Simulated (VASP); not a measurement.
WO: single point with r2SCAN+U

The system is WO.

```
CELL_PARAMETERS angstrom
0.00000 2.47658 2.47658
2.47658 0.00000 2.47658
4.95315 4.95315 0.00000
ATOMIC_POSITIONS crystal
W 0.00000 0.00000 0.00000
W 0.00000 0.00000 0.50000
O 0.25000 0.25000 0.12500
O 0.25000 0.25000 0.62500
```

```
Program             : VASP 6.6.1
Task                : single point
Functional          : r2SCAN
Potentials or basis : VASP PAW PBE potentials, release 64 (W_sv, O)
Cutoff              : 520 eV
k mesh              : 10 × 10 × 5
Occupations         : gaussian, width 0.02 eV
Spin                : collinear spin
Starting moments    : [1.0, -1.0, 0.0, 0.0] μB
Hubbard terms       : W d U = 6.2 eV
```

The pressure is -9.4 GPa, the band gap on the k mesh is 1.28 eV and the net moment is 0.00 μB per cell. The site moments are W +2.02, -2.02; O +0.03, -0.03 μB. The valence electrons inside the program's atomic spheres are W 11.49; O 5.09.

Stress tensor (GPa, compression positive):
```
-9.44  0.18 -0.18
 0.18 -9.44 -0.18
-0.18 -0.18 -9.44
```

Levels at points of the mesh, in eV from the valence-band top:
Spin up:
```
           k point  band 17  band 18  band 19  band 20  band 21  band 22  band 23  band 24
(0.00, 0.00, 0.00)    -3.51    -3.51    -3.06    -0.33     2.82     2.82     3.04     3.46
(0.50, 0.00, 0.00)    -3.11    -2.93    -1.96    -0.25     2.25     2.37     2.71     2.96
```
Spin down:
```csv
k point,band 16,band 17,band 18,band 19,band 20,band 21,band 22,band 23,band 24,band 25
"(0.00, 0.00, 0.00)",-6.96,-3.51,-3.51,-3.06,-0.33,2.82,2.82,3.04,3.46,3.46
"(0.50, 0.00, 0.00)",-6.18,-3.11,-2.93,-1.96,-0.25,2.25,2.37,2.71,2.96,3.68
```

Eigenvalues of the final occupation matrices:
```tsv
site	spin	trace	eigenvalues
site 1 d	1	2.50	0.26 0.26 0.33 0.83 0.83
site 1 d	2	0.54	0.03 0.03 0.16 0.16 0.16
site 2 d	1	0.54	0.03 0.03 0.16 0.16 0.16
site 2 d	2	2.50	0.26 0.26 0.33 0.83 0.83
```

It took 9.9 min on 1 thread of Intel(R) Xeon(R) 6975P-C (Granite Rapids) (shared host), peak memory 0.36 GiB.

Caveat: the cell stands under tension; the PAW data sets were made with another functional, which shifts forces and pressure a little; spin-orbit coupling is left out, which moves the levels of the heavy elements; an odd mesh through Γ misses points on the zone boundary, where band edges can lie.
